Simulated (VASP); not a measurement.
# S (Fd-3m) in VASP: notebook

S is run at these levels: PBE; tasks: electric field gradients.

Everything below comes from runs of VASP 6.6.1. Logs are shortened: lines on timing, memory, paths and dates and some standing lists are left out, and cuts for length are marked.

**1. The cell of the first run**

It takes space group Fd-3m (No. 227, cubic). The conventional cell has a = 5.792 Å, b = 5.792 Å, c = 5.792 Å, α = 90.00°, β = 90.00°, γ = 90.00°. S (site symmetry -43m) has 4 S at 2.51 Å within 3.3 Å.

This isn't the form of S at room conditions, which is orthorhombic, of S8 rings.

**2. Electric field gradients, PBE**

Input file INCAR:

```
SYSTEM = S
ALGO = Normal
EDIFF = 1E-8
ENCUT = 520
GGA = PE
ISIF = 2
ISMEAR = -1
LASPH = .True.
LCHARG = .False.
LEFG = .True.
LREAL = .False.
LWAVE = .False.
NBANDS = 13
NELM = 80
PREC = Accurate
SIGMA = 0.05
```

Input file KPOINTS:

```
k-points
0
Gamma
  12 12 12
  0 0 0
```

Input file POSCAR:

```
S
1.0
    0.0000000000      2.8960981134      2.8960981134
    2.8960981134      0.0000000000      2.8960981134
    2.8960981134      2.8960981134      0.0000000000
S
2
Direct
    0.0000000000      0.0000000000      0.0000000000
    0.2500000000      0.2500000000      0.2500000000
```

Potentials or basis: VASP PAW PBE potentials, release 64 (S).

Run with:

```bash
$ cat potpaw_PBE.64/S/POTCAR > POTCAR
$ mpirun -np 1 vasp_std > vasp.out
```

OUTCAR:

```text
SYSTEM = S
   EDIFF = 1E-8
   ENCUT = 520
   GGA = PE
   ISIF = 2
   ISMEAR = -1
   LASPH = .True.
   LREAL = .False.
   NELM = 80
   PREC = Accurate

 ion  position               nearest neighbor table
   1  0.000  0.000  0.000-   2 2.51   2 2.51   2 2.51   2 2.51
   2  0.250  0.250  0.250-   1 2.51   1 2.51   1 2.51   1 2.51

  LATTYP: Found a face centered cubic cell.
 ALAT       =     5.7921962268

  Lattice vectors:

 A1 = (   0.0000000000,   2.8960981134,   2.8960981134)
 A2 = (   2.8960981134,   0.0000000000,   2.8960981134)
 A3 = (   2.8960981134,   2.8960981134,   0.0000000000)

Analysis of symmetry for initial positions (statically):
=====================================================================
 Subroutine PRICEL returns:
 Original cell was already a primitive cell.

 Routine SETGRP: Setting up the symmetry group for a
 face centered cubic supercell.

 Subroutine GETGRP returns: Found 48 space group operations
 (whereof 24 operations were pure point group operations)
 out of a pool of 48 trial point group operations.

The static configuration has the point symmetry T_d .
 The point group associated with its full space group is O_h .

Analysis of symmetry for dynamics (positions and initial velocities):
=====================================================================
 Subroutine PRICEL returns:
 Original cell was already a primitive cell.

 Routine SETGRP: Setting up the symmetry group for a
 face centered cubic supercell.

 Subroutine GETGRP returns: Found 48 space group operations
 (whereof 24 operations were pure point group operations)
 out of a pool of 48 trial point group operations.

The dynamic configuration has the point symmetry T_d .
 The point group associated with its full space group is O_h .

 Subroutine INISYM returns: Found 48 space group operations
 (whereof 24 operations are pure point group operations),
 and found     1 'primitive' translations

----------------------------------------------------------------------------------------

                                     Primitive cell

  volume of cell :      48.5814

  direct lattice vectors                    reciprocal lattice vectors
     0.000000000  2.896098113  2.896098113    -0.172646085  0.172646085  0.172646085
[... 137 lines left out ...]
 fundamental gap:      0.0296639901
 Fermi energy:         3.4212608944

 k-point     1 :       0.0000    0.0000    0.0000
  band No.  band energies     occupation
      1     -12.2930      2.00000
      2      -5.6808      2.00000
      3      -0.3917      2.00000
      4      -0.3917      2.00000
      5      -0.3917      2.00000
      6       2.5098      2.00000
      7       2.5098      2.00000
      8       2.5098      2.00000
      9       9.0386      0.00000
     10      11.3028      0.00000
     11      11.3028      0.00000
     12      13.9785      0.00000
     13      13.9785      0.00000
[... 354 lines left out ...]
  band No.  band energies     occupation
      1     -10.8773      2.00000
      2      -8.5704      2.00000
      3      -2.1519      2.00000
      4      -1.3214      2.00000
      5       0.4598      2.00000
      6       3.5497      0.14241
      7       4.0511      0.00001
      8       5.1296      0.00000
      9       9.8932      0.00000
     10      11.3120      0.00000
     11      11.4531      0.00000
     12      13.4411      0.00000
     13      14.6877      0.00000

 [... further k-points ...]

------------------------ aborting loop because EDIFF is reached ----------------------------------------

  FORCE on cell =-STRESS in cart. coord.  units (eV):
  Direction    XX          YY          ZZ          XY          YZ          ZX
  --------------------------------------------------------------------------------------
  -------------------------------------------------------------------------------------
  Total       -0.0223002     -0.0223002     -0.0223002      0.0000000      0.0000000     -0.0000000
  in kB       -0.7354444     -0.7354444     -0.7354444      0.0000000      0.0000000     -0.0000000
  external PRESSURE =      -0.7354444 kB  Pullay stress =       0.0000000 kB

 VOLUME and BASIS-vectors are now :
 -----------------------------------------------------------------------------
  energy-cutoff  :      520.00
  volume of cell :       48.58
      direct lattice vectors                 reciprocal lattice vectors
     0.000000000  2.896098113  2.896098113    -0.172646085  0.172646085  0.172646085
     2.896098113  0.000000000  2.896098113     0.172646085 -0.172646085  0.172646085
     2.896098113  2.896098113  0.000000000     0.172646085  0.172646085 -0.172646085

 POSITION                                       TOTAL-FORCE (eV/Angst)
 -----------------------------------------------------------------------------------
      0.00000      0.00000      0.00000        -0.000000     -0.000000     -0.000000
      1.44805      1.44805      1.44805         0.000000      0.000000      0.000000
 -----------------------------------------------------------------------------------
    total drift:                                0.000000     -0.000000      0.000000

  FREE ENERGIE OF THE ION-ELECTRON SYSTEM (eV)
  ---------------------------------------------------
  free  energy   TOTEN  =        -6.2534256315 eV

  energy  without entropy=       -6.2365821642  energy(sigma->0) =       -6.24500390

 Electric field gradients (V/A^2)
---------------------------------------------------------------------
 ion       V_xx      V_yy      V_zz      V_xy      V_xz      V_yz
---------------------------------------------------------------------
   1       0.000     0.000    -0.000    -0.000    -0.000    -0.000
   2       0.000     0.000    -0.000    -0.000    -0.000    -0.000
---------------------------------------------------------------------

 Electric field gradients after diagonalization (V/A^2)
 (convention: |V_zz| > |V_xx| > |V_yy|)
----------------------------------------------------------------------
 ion       V_xx      V_yy      V_zz     asymmetry (V_yy - V_xx)/ V_zz
----------------------------------------------------------------------
   1       0.000     0.000    -0.000       0.000
   2       0.000     0.000    -0.000       0.000
----------------------------------------------------------------------

           NMR quadrupolar parameters

 Cq : quadrupolar parameter    Cq=e*Q*V_zz/h
 eta: asymmetry parameters     (V_yy - V_xx)/ V_zz
 Q  : nuclear electric quadrupole moment in mb (millibarn)
----------------------------------------------------------------------
 ion       Cq(MHz)       eta       Q (mb)
----------------------------------------------------------------------
   1      -0.000       0.000       1.000
   2      -0.000       0.000       1.000
----------------------------------------------------------------------
```

OSZICAR:

```text
N       E                     dE             d eps       ncg     rms          rms(c)
DAV:   1     0.419855747092E+02    0.41986E+02   -0.50289E+03  1872   0.758E+02
DAV:   2    -0.364771445978E+01   -0.45633E+02   -0.43391E+02  2638   0.135E+02
DAV:   3    -0.622884023944E+01   -0.25811E+01   -0.25492E+01  2457   0.312E+01
DAV:   4    -0.625712139251E+01   -0.28281E-01   -0.28269E-01  2333   0.406E+00
DAV:   5    -0.625764046386E+01   -0.51907E-03   -0.51903E-03  2507   0.538E-01    0.142E+01
DAV:   6    -0.625478783732E+01    0.28526E-02   -0.13531E-03  2340   0.293E-01    0.848E+00
DAV:   7    -0.625331378438E+01    0.14741E-02   -0.31003E-03  2417   0.421E-01    0.718E-02
DAV:   8    -0.625338978492E+01   -0.76001E-04   -0.17699E-04  2272   0.887E-02    0.335E-02
DAV:   9    -0.625342288985E+01   -0.33105E-04   -0.26412E-05  2307   0.342E-02    0.101E-02
DAV:  10    -0.625342510460E+01   -0.22147E-05   -0.16582E-06  2432   0.786E-03    0.278E-03
DAV:  11    -0.625342560430E+01   -0.49970E-06   -0.85527E-07  2197   0.553E-03    0.291E-03
DAV:  12    -0.625342562591E+01   -0.21610E-07   -0.77846E-09  2179   0.566E-04    0.352E-04
DAV:  13    -0.625342563150E+01   -0.55870E-08   -0.12647E-09  1691   0.254E-04
   1 F= -.62534256E+01 E0= -.62450039E+01  d E =-.168435E-01
```

stdout:

```text
POSCAR found type information on POSCAR S
 POSCAR found :  1 types and       2 ions
 scaLAPACK will be used
 LDA part: xc-table for (Slater+PW92), standard interpolation
 POSCAR, INCAR and KPOINTS ok, starting setup
 FFT: planning ... GRIDC
 FFT: planning ... GRID_SOFT
 FFT: planning ... GRID
 WAVECAR not read
 entering main loop
ion   1

ion   2
```

Wall time 41 s (1 thread of Intel Xeon 8259CL, shared host); peak memory 0.18 GiB.

Results:

- Free energy: -6.2534 eV
- Pressure: -0.1 GPa
- Band gap on the k mesh: zero (bands 6 and 7 overlap by 1.15 eV)
- Largest electric field gradient by atom: zero within the noise of the run

**3. Electric field gradients, PBE (24.78 Å³/atom)**

This run uses another cell than the first one, of 24.78 Å³/atom.

Input file INCAR:

```
SYSTEM = S
PREC = Accurate
ENCUT = 520
EDIFF = 1E-8
ISMEAR = -1
SIGMA = 0.05
LREAL = .FALSE.
LASPH = .TRUE.
NELM = 60
ALGO = Normal
ISIF = 2
LWAVE = .FALSE.
LCHARG = .FALSE.
GGA = PE
LEFG = .TRUE.
NBANDS = 13
```

Input file KPOINTS:

```
regular mesh
0
G
  12 12 12
  0 0 0
```

Input file POSCAR:

```
S
1.0
    0.0000000000      2.9152781301      2.9152781301
    2.9152781301      0.0000000000      2.9152781301
    2.9152781301      2.9152781301      0.0000000000
S
2
Direct
    0.0000000000      0.0000000000      0.0000000000
    0.2500000000      0.2500000000      0.2500000000
```

Potentials or basis: VASP PAW PBE potentials, release 64 (S).

Run with:

```bash
$ cat potpaw_PBE.64/S/POTCAR > POTCAR
$ mpirun -np 1 vasp_std > vasp.out
```

OUTCAR:

```text
SYSTEM = S
   PREC = Accurate
   ENCUT = 520
   EDIFF = 1E-8
   ISMEAR = -1
   LREAL = .FALSE.
   LASPH = .TRUE.
   NELM = 60
   ISIF = 2
   GGA = PE

 ion  position               nearest neighbor table
   1  0.000  0.000  0.000-   2 2.52   2 2.52   2 2.52   2 2.52
   2  0.250  0.250  0.250-   1 2.52   1 2.52   1 2.52   1 2.52

  LATTYP: Found a face centered cubic cell.
 ALAT       =     5.8305562602

  Lattice vectors:

 A1 = (   0.0000000000,   2.9152781301,   2.9152781301)
[... 598 lines left out ...]
  ---------------------------------------------------
  free  energy   TOTEN  =        -6.2506421570 eV

  energy  without entropy=       -6.2341475494  energy(sigma->0) =       -6.24239485

 Electric field gradients (V/A^2)
---------------------------------------------------------------------
 ion       V_xx      V_yy      V_zz      V_xy      V_xz      V_yz
---------------------------------------------------------------------
   1       0.000    -0.000    -0.000    -0.000    -0.000    -0.000
   2       0.000    -0.000    -0.000    -0.000    -0.000    -0.000
---------------------------------------------------------------------

 Electric field gradients after diagonalization (V/A^2)
 (convention: |V_zz| > |V_xx| > |V_yy|)
----------------------------------------------------------------------
 ion       V_xx      V_yy      V_zz     asymmetry (V_yy - V_xx)/ V_zz
----------------------------------------------------------------------
   1       0.000     0.000    -0.000       0.000
   2       0.000     0.000    -0.000       0.000
----------------------------------------------------------------------

           NMR quadrupolar parameters

 Cq : quadrupolar parameter    Cq=e*Q*V_zz/h
 eta: asymmetry parameters     (V_yy - V_xx)/ V_zz
 Q  : nuclear electric quadrupole moment in mb (millibarn)
----------------------------------------------------------------------
 ion       Cq(MHz)       eta       Q (mb)
----------------------------------------------------------------------
   1      -0.000       0.000       1.000
   2      -0.000       0.000       1.000
----------------------------------------------------------------------
```

stdout:

```text
POSCAR found type information on POSCAR S
 POSCAR found :  1 types and       2 ions
 scaLAPACK will be used
 LDA part: xc-table for (Slater+PW92), standard interpolation
 POSCAR, INCAR and KPOINTS ok, starting setup
 FFT: planning ... GRIDC
 FFT: planning ... GRID_SOFT
 FFT: planning ... GRID
 WAVECAR not read
 entering main loop
ion   1

ion   2
```

Wall time 33 s (1 thread of Intel Xeon 8259CL, shared host); peak memory 0.18 GiB.

What came out:

```
Free energy                             : -6.2506 eV
Pressure                                : -0.9 GPa
Band gap on the k mesh                  : zero (bands 6 and 7 overlap by 1.12 eV)
Largest electric field gradient by atom : zero within the noise of the run
```

**4. Electric field gradients, PBE (25.26 Å³/atom)**

This run uses another cell than the first one, of 25.26 Å³/atom.

Input file INCAR:

```
ALGO = Normal
EDIFF = 1E-8
ENCUT = 520
GGA = PE
ISIF = 2
ISMEAR = -1
LASPH = T
LCHARG = F
LEFG = T
LREAL = F
LWAVE = F
NBANDS = 13
NELM = 100
PREC = Accurate
SIGMA = 0.05
```

Input file KPOINTS:

```
k-points
0
Gamma
  12 12 12
```

Input file POSCAR:

```
S
1.0
    0.0000000000      2.9342090380      2.9342090380
    2.9342090380      0.0000000000      2.9342090380
    2.9342090380      2.9342090380      0.0000000000
S
2
Direct
    0.0000000000      0.0000000000      0.0000000000
    0.2500000000      0.2500000000      0.2500000000
```

Potentials or basis: VASP PAW PBE potentials, release 64 (S).

Run with:

```bash
$ cat potpaw_PBE.64/S/POTCAR > POTCAR
$ mpirun -np 1 vasp_std > vasp.out
```

OUTCAR:

```text
EDIFF = 1E-8
   ENCUT = 520
   GGA = PE
   ISIF = 2
   ISMEAR = -1
   LASPH = T
   LREAL = F
   NELM = 100
   PREC = Accurate

 ion  position               nearest neighbor table
   1  0.000  0.000  0.000-   2 2.54   2 2.54   2 2.54   2 2.54
   2  0.250  0.250  0.250-   1 2.54   1 2.54   1 2.54   1 2.54

  LATTYP: Found a face centered cubic cell.
 ALAT       =     5.8684180760

  Lattice vectors:

 A1 = (   0.0000000000,   2.9342090380,   2.9342090380)
 A2 = (   2.9342090380,   0.0000000000,   2.9342090380)
 A3 = (   2.9342090380,   2.9342090380,   0.0000000000)

[... 596 lines left out ...]
  free  energy   TOTEN  =        -6.2429958601 eV

  energy  without entropy=       -6.2267961465  energy(sigma->0) =       -6.23489600

 Electric field gradients (V/A^2)
---------------------------------------------------------------------
 ion       V_xx      V_yy      V_zz      V_xy      V_xz      V_yz
---------------------------------------------------------------------
   1       0.000     0.000    -0.000    -0.000    -0.000    -0.000
   2       0.000     0.000    -0.000    -0.000    -0.000    -0.000
---------------------------------------------------------------------

 Electric field gradients after diagonalization (V/A^2)
 (convention: |V_zz| > |V_xx| > |V_yy|)
----------------------------------------------------------------------
 ion       V_xx      V_yy      V_zz     asymmetry (V_yy - V_xx)/ V_zz
----------------------------------------------------------------------
   1       0.000     0.000    -0.001       0.000
   2       0.000     0.000    -0.001       0.000
----------------------------------------------------------------------

           NMR quadrupolar parameters

 Cq : quadrupolar parameter    Cq=e*Q*V_zz/h
 eta: asymmetry parameters     (V_yy - V_xx)/ V_zz
 Q  : nuclear electric quadrupole moment in mb (millibarn)
----------------------------------------------------------------------
 ion       Cq(MHz)       eta       Q (mb)
----------------------------------------------------------------------
   1      -0.000       0.000       1.000
   2      -0.000       0.000       1.000
----------------------------------------------------------------------
```

stdout:

```text
POSCAR found type information on POSCAR S
 POSCAR found :  1 types and       2 ions
 scaLAPACK will be used
 LDA part: xc-table for (Slater+PW92), standard interpolation
 POSCAR, INCAR and KPOINTS ok, starting setup
 FFT: planning ... GRIDC
 FFT: planning ... GRID_SOFT
 FFT: planning ... GRID
 WAVECAR not read
 entering main loop
ion   1

ion   2
```

Run time: 34 s. Hardware: 1 thread of Intel Xeon 8259CL, shared host; peak memory 0.18 GiB.

What came out:

| Item | Value |
| --- | --- |
| Free energy | -6.2430 eV |
| Pressure | -1.7 GPa |
| Band gap on the k mesh | zero (bands 6 and 7 overlap by 1.10 eV) |
| Largest electric field gradient by atom | zero within the noise of the run |

**5. The runs side by side**

```tsv
cell	gap on the mesh (eV)	pressure (GPa)
a = 4.096 Å, angles 60.0°, 2 atoms	none	-0.1
a = 4.123 Å, angles 60.0°, 2 atoms	none	-0.9
a = 4.150 Å, angles 60.0°, 2 atoms	none	-1.7
```

Alike in all rows: task electric field gradients; level PBE; potentials or basis VASP PAW PBE potentials, release 64 (S); no spin polarisation; k mesh 12 × 12 × 12; cutoff (eV) 520; smearing fermi-dirac 0.05 eV.

Total energies depend on the potentials used, so only differences within one code and one set of settings carry meaning.
